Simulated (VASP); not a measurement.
Ga2AsP:

```
P Ga As
1.0
     3.93133    0.00000    0.00000
     0.00000    3.93133    0.00000
     0.00000    0.00000    5.55318
P Ga As
1 2 1
Direct
  0.00000 0.00000 0.00000
  0.00000 0.50000 0.75853
  0.50000 0.00000 0.24147
  0.50000 0.50000 0.50000
```

Base run:

* Program: VASP 6.6.1
* Functional: PBE
* Potentials or basis: VASP PAW PBE potentials, release 64 (P, Ga_d, As)
* Cutoff: 500 eV
* k mesh: 4 × 4 × 4
* Occupations: gaussian, width 0.01 eV
* Spin: no spin polarisation

Its results: band gap on the k mesh 1.08 eV; pressure 2.8 GPa; largest force 0.068 eV/Å.

Question: The run is repeated on the same cell with these changes: functional from PBE to r2SCAN; cutoff from 500 eV to 550 eV. What comes out?

Answer: Band gap on the k mesh 1.55 eV; pressure 0.1 GPa; largest force 0.023 eV/Å.

Caveats: the PAW data sets were made with another functional, which shifts forces and pressure a little (at least some runs).

A k mesh can miss the band edges.

Wall time of the runs with 4 atoms in the input: PBE single point, 65 s on one MPI rank of Intel Xeon (Emerald Rapids); r2SCAN single point, 2.4 min on one MPI rank of Intel Xeon 8481C. The times give a sense of scale, and aren't a controlled comparison. The hosts were shared with other jobs, which can slow a run.
